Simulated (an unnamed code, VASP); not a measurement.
Si4W in VASP and in the unnamed code

```
Si W
1.0
    -2.42448    2.42448    3.80335
     2.42448   -2.42448    3.80335
     2.42448    2.42448   -3.80335
Si W
4 1
Cartesian
  0.0000 0.0000 5.1201
  0.0000 2.4245 0.0000
  2.4245 0.0000 0.0000
  0.0000 0.0000 2.4866
  0.0000 0.0000 0.0000
```

Change from the starting cell: species swapped into the NbF4 type (I4/mmm, No. 139).

Alike in both runs: functional PBE; k mesh 5 × 5 × 5; occupations gaussian, width 0.2 eV; no spin polarisation.

The unnamed code relaxed the structure, and its values are those at the end. VASP's run is a single point on that final structure, the one shown.

|  | VASP | unnamed code |
| --- | --- | --- |
| version | VASP 6.6.1 | unnamed code |
| potentials or method | VASP PAW PBE potentials, release 64 (Si, W_sv), cutoff 500 eV | scalar-relativistic, plane waves, PAW |
| valence electrons in the cell | 30 | 30 |

VASP gave:

| Property | Result |
| --- | --- |
| gap on the k mesh at the Fermi level (eV) | none |
| pressure (GPa) | -0.2 |
| rms of the force components (eV/Å) | 0.004 |

Estimate the unnamed code's values.

gap on the k mesh at the Fermi level (eV): none; pressure (GPa): -0.2; rms of the force components (eV/Å): 0.001.

A gap of «none» marks a metal or a gap that the smearing closes.

The k mesh is coarse, so the values compare programs but aren't converged. Neither program's run includes spin-orbit coupling.

Time and hardware:

|  | VASP | unnamed code |
| --- | --- | --- |
| wall time | not given | 20 s |
| run on | 1 core | 1 thread |
| processor | Intel Xeon 6975P-C (Granite Rapids) | Arm Neoverse V2 |
| launch command | `mpirun -np 1 vasp_std > vasp.out` | `dft run input.yaml --threads 1 --pin off --max-ram 2560MiB --backend cpu --events-out ev --progress --plain --runs-dir out` |

Each time is that of a single run on a shared host, so it is rough. The unnamed code's time covers its whole relaxation, of 10 steps. The unnamed code was a development build.
